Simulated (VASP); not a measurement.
# Bi3N (Pm-3m) in VASP: single point with PBE

Aim: the single point of Bi3N with PBE.

All numbers are computed with VASP 6.6.1; they aren't measurements. Logs are shortened: lines on timing, memory, paths and dates and some standing lists are left out, and cuts for length are marked.

**1. The cell of the first run**

The structure is cubic, space group Pm-3m (No. 221). Conventional cell: a = 5.059 Å, b = 5.059 Å, c = 5.059 Å, α = 90.00°, β = 90.00°, γ = 90.00°. Within 3.3 Å of N (site symmetry m-3m) lie 6 Bi at 2.53 Å. Bi (site symmetry 4/mmm) has 2 N at 2.53 Å within 3.3 Å.

**2. Single point, PBE**

Input file POSCAR:

```
Bi3N
1.0
    5.0592560000      0.0000000000      0.0000000000
    0.0000000000      5.0592560000      0.0000000000
    0.0000000000      0.0000000000      5.0592560000
N Bi
1 3
Direct
    0.0000000000      0.0000000000      0.0000000000
    0.5000000000      0.0000000000      0.0000000000
    0.0000000000      0.5000000000      0.0000000000
    0.0000000000      0.0000000000      0.5000000000
```

Input file INCAR.step1:

```
SYSTEM = Bi3N
PREC     = Accurate       ! precision mode
ENCUT    = 520            ! plane-wave cutoff, eV
EDIFF    = 1E-6           ! SCF threshold, eV
ISMEAR   = -1             ! smearing method
SIGMA    = 0.1            ! smearing width, eV
LREAL    = .FALSE.        ! projectors in reciprocal space
LASPH    = .TRUE.         ! aspherical terms in the spheres
NELM     = 120            ! most SCF steps
ALGO     = Normal         ! electronic algorithm
ISIF     = 2              ! what is computed and relaxed
LWAVE    = .FALSE.        ! write WAVECAR
LCHARG   = .TRUE.         ! write CHGCAR
GGA      = PE             ! functional
NBANDS   = 33             ! bands
GGA_COMPAT= .FALSE.      
NEDOS    = 2001           ! points of the DOS
LORBIT   = 11             ! projections on sites
```

Input file KPOINTS.step1:

```
Automatic mesh
0
G
  7 7 7
  0 0 0
```

Input file INCAR.step2:

```
SYSTEM = Bi3N
PREC     = Accurate       ! precision mode
ENCUT    = 520            ! plane-wave cutoff, eV
EDIFF    = 1E-6           ! SCF threshold, eV
ISMEAR   = -5             ! smearing method
SIGMA    = 0.1            ! smearing width, eV
LREAL    = .FALSE.        ! projectors in reciprocal space
LASPH    = .TRUE.         ! aspherical terms in the spheres
NELM     = 120            ! most SCF steps
ALGO     = Normal         ! electronic algorithm
ISIF     = 2              ! what is computed and relaxed
LWAVE    = .FALSE.        ! write WAVECAR
LCHARG   = .FALSE.        ! write CHGCAR
GGA      = PE             ! functional
LORBIT   = 11             ! projections on sites
NBANDS   = 33             ! bands
NEDOS    = 1001           ! points of the DOS
ICHARG   = 11             ! starting density
GGA_COMPAT= .FALSE.
```

Input file KPOINTS.step2:

```
Automatic mesh
0
G
  11 11 11
  0 0 0
```

Potentials or basis: VASP PAW PBE potentials, release 64 (N, Bi_d).

Command:

```bash
$ cat potpaw_PBE.64/N/POTCAR potpaw_PBE.64/Bi_d/POTCAR > POTCAR
$ cp INCAR.step1 INCAR
$ cp KPOINTS.step1 KPOINTS
$ mpirun -np 1 vasp_std > vasp.out
$ cp INCAR.step2 INCAR
$ cp KPOINTS.step2 KPOINTS
$ mpirun -np 1 vasp_std > vasp.out
```

OUTCAR:

```text
SYSTEM = Bi3N
   PREC = Accurate
   ENCUT = 520
   EDIFF = 1E-6
   ISMEAR = -5
   LREAL = .FALSE.
   LASPH = .TRUE.
   NELM = 120
   ISIF = 2
   GGA = PE
   LORBIT = 11
   ICHARG = 11

 ion  position               nearest neighbor table
   1  0.000  0.000  0.000-   2 2.53   3 2.53   4 2.53   4 2.53   3 2.53   2 2.53
   2  0.500  0.000  0.000-   1 2.53   1 2.53   4 3.58   4 3.58   3 3.58   3 3.58   3 3.58   4 3.58
                             4 3.58   3 3.58
   3  0.000  0.500  0.000-   1 2.53   1 2.53   4 3.58   4 3.58   2 3.58   2 3.58   4 3.58   4 3.58
                             2 3.58   2 3.58
   4  0.000  0.000  0.500-   1 2.53   1 2.53   3 3.58   2 3.58   2 3.58   3 3.58   3 3.58   3 3.58
                             2 3.58   2 3.58

  LATTYP: Found a simple cubic cell.
 ALAT       =     5.0592560000

  Lattice vectors:

 A1 = (   5.0592560000,   0.0000000000,   0.0000000000)
 A2 = (   0.0000000000,   5.0592560000,   0.0000000000)
 A3 = (   0.0000000000,   0.0000000000,   5.0592560000)

Analysis of symmetry for initial positions (statically):
=====================================================================
 Subroutine PRICEL returns:
 Original cell was already a primitive cell.

 Routine SETGRP: Setting up the symmetry group for a
 simple cubic supercell.

 Subroutine GETGRP returns: Found 48 space group operations
 (whereof 48 operations were pure point group operations)
 out of a pool of 48 trial point group operations.

The static configuration has the point symmetry O_h .

Analysis of symmetry for dynamics (positions and initial velocities):
=====================================================================
 Subroutine PRICEL returns:
 Original cell was already a primitive cell.

 Routine SETGRP: Setting up the symmetry group for a
 simple cubic supercell.

 Subroutine GETGRP returns: Found 48 space group operations
 (whereof 48 operations were pure point group operations)
 out of a pool of 48 trial point group operations.

The dynamic configuration has the point symmetry O_h .

 Subroutine INISYM returns: Found 48 space group operations
 (whereof 48 operations are pure point group operations),
 and found     1 'primitive' translations

----------------------------------------------------------------------------------------

                                     Primitive cell

  volume of cell :     129.4971

  direct lattice vectors                    reciprocal lattice vectors
     5.059256000  0.000000000  0.000000000     0.197657521  0.000000000  0.000000000
     0.000000000  5.059256000  0.000000000     0.000000000  0.197657521  0.000000000
     0.000000000  0.000000000  5.059256000     0.000000000  0.000000000  0.197657521

  length of vectors
     5.059256000  5.059256000  5.059256000     0.197657521  0.197657521  0.197657521

  position of ions in fractional coordinates (direct lattice)
     0.000000000  0.000000000  0.000000000
     0.500000000  0.000000000  0.000000000
     0.000000000  0.500000000  0.000000000
     0.000000000  0.000000000  0.500000000

  ion indices of the primitive-cell ions
   primitive index   ion index
                 1           1
                 2           2
                 3           3
                 4           4

----------------------------------------------------------------------------------------

 KPOINTS: Automatic mesh

Automatic generation of k-mesh.
 Grid dimensions read from file:
 generate k-points for:   11   11   11

 Generating k-lattice:

  Cartesian coordinates                     Fractional coordinates (reciprocal lattice)
     0.017968866  0.000000000  0.000000000     0.090909091  0.000000000  0.000000000
     0.000000000  0.017968866  0.000000000     0.000000000  0.090909091  0.000000000
     0.000000000  0.000000000  0.017968866     0.000000000  0.000000000  0.090909091

  Length of vectors
     0.017968866  0.017968866  0.017968866

  Shift w.r.t. Gamma in fractional coordinates (k-lattice)
     0.000000000  0.000000000  0.000000000

 TETIRR: Found    651 inequivalent tetrahedra from     7986

 Subroutine IBZKPT returns following result:
 ===========================================

 Found     56 irreducible k-points:

 Following reciprocal coordinates:
            Coordinates               Weight
  0.000000  0.000000  0.000000      1.000000
  0.090909  0.000000  0.000000      6.000000
  0.181818  0.000000  0.000000      6.000000
  0.272727  0.000000  0.000000      6.000000
  0.363636  0.000000  0.000000      6.000000
  0.454545  0.000000  0.000000      6.000000
[... 16 lines left out ...]
  0.181818  0.090909  0.090909     24.000000
  0.272727  0.090909  0.090909     24.000000
 [... further k-points ...]
   k-points           NKPTS =     56   k-points in BZ     NKDIM =     56   number of bands    NBANDS=     33
   number of dos      NEDOS =   1001   number of ions     NIONS =      4
   total plane-waves  NPLWV =  64000
   dimension x,y,z NGX =    40 NGY =   40 NGZ =   40
   dimension x,y,z NGXF=    80 NGYF=   80 NGZF=   80
   ions per type =               1   3
   NGX,Y,Z   is equivalent  to a cutoff of  13.14, 13.14, 13.14 a.u.
   NGXF,Y,Z  is equivalent  to a cutoff of  26.29, 26.29, 26.29 a.u.
 SYSTEM =  Bi3N
   PREC   = accura    normal or accurate (medium, high low for compatibility)
   ISTART =      0    job   : 0-new  1-cont  2-samecut
   ICHARG =     11    charge: 1-file 2-atom 10-const
   ISPIN  =      1    spin polarized calculation?
   LNONCOLLINEAR =      F non collinear calculations
   LSORBIT =      F    spin-orbit coupling
   LASPH  =      T    aspherical Exc in radial PAW
   ENCUT  =  520.0 eV  38.22 Ry    6.18 a.u.   9.41  9.41  9.41*2*pi/ulx,y,z
   NELM   =    120;   NELMIN=  2; NELMDL=  0     # of ELM steps
   EDIFF  = 0.1E-05   stopping-criterion for ELM
   LREAL  =      F    real-space projection
   EDIFFG = 0.1E-04   stopping-criterion for IOM
   NSW    =      0    number of steps for IOM
   IBRION =     -1    ionic relax: 0-MD 1-quasi-New 2-CG
   NFREE  =      0    steps in history (QN), initial steepest desc. (CG)
   ISIF   =      2    stress and relaxation
   ISYM   =      2    0-nonsym 1-usesym 2-fastsym
   POTIM  = 0.5000    time-step for ionic-motion
   TEBEG  =    0.0;   TEEND  =   0.0 temperature during run
   PSTRESS=    0.0 pullay stress
   NELECT =      50.0000    total number of electrons
   NUPDOWN=      -1.0000    fix difference up-down
   EMIN   =  10.00;   EMAX   =-10.00  energy-range for DOS
   EFERMI =   0.00;   METHOD = LEGACY
   ISMEAR =    -5;   SIGMA  =   0.10  broadening in eV -4-tet -1-fermi 0-gaus
   EFERMI_NEDOS =   21; number of points for ismear=-14 and -15
   IALGO  =     38    algorithm
   IMIX   =      4    mixing-type and parameters
     AMIX     =   0.40;   BMIX     =  1.00
     AMIX_MAG =   1.60;   BMIX_MAG =  1.00
  volume/ion in A,a.u.               =      32.37       218.47
  Fermi-wavevector in a.u.,A,eV,Ry     =   1.192097  2.252736 19.335167  1.421095
  Thomas-Fermi vector in A             =   2.328143
   LORBIT       =     11    0 simple, 1 ext, 2 COOP (PROOUT), +10 PAW based schemes
   GGA     = PE    functional components
   LHFCALC =     F    Hartree Fock is set to
   AEXX    =    0.0000 exact exchange contribution
   IVDW    =     0    specifies the selected vdW correction
   LEPSILON=     F    determine dielectric tensor
   LRPA    =     F    only Hartree local field effects (RPA)
 non-spin polarized calculation
 Fermi weights with tetrahedron method with Bloechl corrections
  energy-cutoff  :      520.00
  volume of cell :      129.50
 maximum number of plane-waves:      3515
 NGX is ok and might be reduce to    40

 number of electron      50.0000037 magnetization

 Free energy of the ion-electron system (eV)
  ---------------------------------------------------
  ext. energy  EPLUGINS =         0.00000000
  ---------------------------------------------------
  free energy    TOTEN  =       -16.90127073 eV

  energy without entropy =      -16.90127073  energy(sigma->0) =      -16.90127073

 E-fermi :   4.9494     XC(G=0):  -8.9838

 val. band max:        5.0416726786   @ k =   0.4545   0.0909   0.0909
 cond. band min:       4.8335948759   @ k =   0.2727   0.2727   0.0000
 fundamental gap:     -0.2080778027
 Fermi energy:         4.9494352176

 k-point     1 :       0.0000    0.0000    0.0000
  band No.  band energies     occupation
      1     -18.1562      2.00000
      2     -18.1027      2.00000
      3     -18.1027      2.00000
      4     -18.1027      2.00000
      5     -18.0291      2.00000
      6     -18.0291      2.00000
[... 25 lines left out ...]
     32      11.2203      0.00000
     33      11.2220      0.00000

 k-point     2 :       0.0909    0.0000    0.0000
  band No.  band energies     occupation
      1     -18.1523      2.00000
      2     -18.1024      2.00000
      3     -18.0993      2.00000
      4     -18.0993      2.00000
      5     -18.0289      2.00000
      6     -18.0273      2.00000
[... 25 lines left out ...]
     32      10.8813      0.00000
     33      10.8992      0.00000

 k-point     3 :       0.1818    0.0000    0.0000
  band No.  band energies     occupation
      1     -18.1414      2.00000
      2     -18.1014      2.00000
      3     -18.0894      2.00000
      4     -18.0894      2.00000
      5     -18.0285      2.00000
      6     -18.0223      2.00000
[... 25 lines left out ...]
     32      10.7068      0.00000
     33      11.2846      0.00000

 k-point     4 :       0.2727    0.0000    0.0000
  band No.  band energies     occupation
      1     -18.1253      2.00000
      2     -18.1002      2.00000
      3     -18.0736      2.00000
      4     -18.0736      2.00000
      5     -18.0279      2.00000
      6     -18.0147      2.00000
[... 673 lines left out ...]
     32      10.7184      0.00000
     33      10.9724      0.00000

 k-point    23 :       0.1818    0.0909    0.0909
  band No.  band energies     occupation
      1     -18.1348      2.00000
      2     -18.0953      2.00000
      3     -18.0864      2.00000
      4     -18.0863      2.00000
      5     -18.0257      2.00000
      6     -18.0208      2.00000
[... 25 lines left out ...]
     32      10.6353      0.00000
     33      11.2195      0.00000

 k-point    24 :       0.2727    0.0909    0.0909
  band No.  band energies     occupation
      1     -18.1197      2.00000
      2     -18.0939      2.00000
      3     -18.0723      2.00000
      4     -18.0715      2.00000
      5     -18.0251      2.00000
      6     -18.0128      2.00000
[... 25 lines left out ...]
     32      10.5297      0.00000
     33      11.4543      0.00000

 [... further k-points ...]
[... 5 lines left out ...]
  --------------------------------------------------------------------------------------
  -------------------------------------------------------------------------------------
  Total       -2.4831330     -2.4831330     -2.4831330      0.0000000      0.0000000     -0.0000000
  in kB      -30.7220786    -30.7220786    -30.7220786      0.0000000      0.0000000     -0.0000000
  external PRESSURE =     -30.7220786 kB  Pullay stress =       0.0000000 kB

 VOLUME and BASIS-vectors are now :
 -----------------------------------------------------------------------------
  energy-cutoff  :      520.00
  volume of cell :      129.50
      direct lattice vectors                 reciprocal lattice vectors
     5.059256000  0.000000000  0.000000000     0.197657521  0.000000000  0.000000000
     0.000000000  5.059256000  0.000000000     0.000000000  0.197657521  0.000000000
     0.000000000  0.000000000  5.059256000     0.000000000  0.000000000  0.197657521

 POSITION                                       TOTAL-FORCE (eV/Angst)
 -----------------------------------------------------------------------------------
      0.00000      0.00000      0.00000         0.000000      0.000000      0.000000
      2.52963      0.00000      0.00000         0.000000      0.000000      0.000000
      0.00000      2.52963      0.00000         0.000000      0.000000      0.000000
      0.00000      0.00000      2.52963         0.000000      0.000000      0.000000
 -----------------------------------------------------------------------------------
    total drift:                               -0.000000     -0.000000     -0.000000

  FREE ENERGIE OF THE ION-ELECTRON SYSTEM (eV)
  ---------------------------------------------------
  free  energy   TOTEN  =       -16.9012707265 eV

  energy  without entropy=      -16.9012707265  energy(sigma->0) =      -16.90127073

 total charge

# of ion       s       p       d       tot
------------------------------------------
    1        1.303   2.254   0.000   3.557
    2        1.577   1.125   9.939  12.641
    3        1.577   1.125   9.939  12.641
    4        1.577   1.125   9.939  12.641
--------------------------------------------------
tot          6.034   5.630  29.816  41.480
```

Wall time 7 min (1 thread of Intel Xeon 8481C, shared host); peak memory 0.35 GiB.

Results:

* Valence electrons inside the program's atomic spheres: N 3.56; Bi 12.64

Caveat: spin-orbit coupling is left out, which moves the levels of the heavy elements.
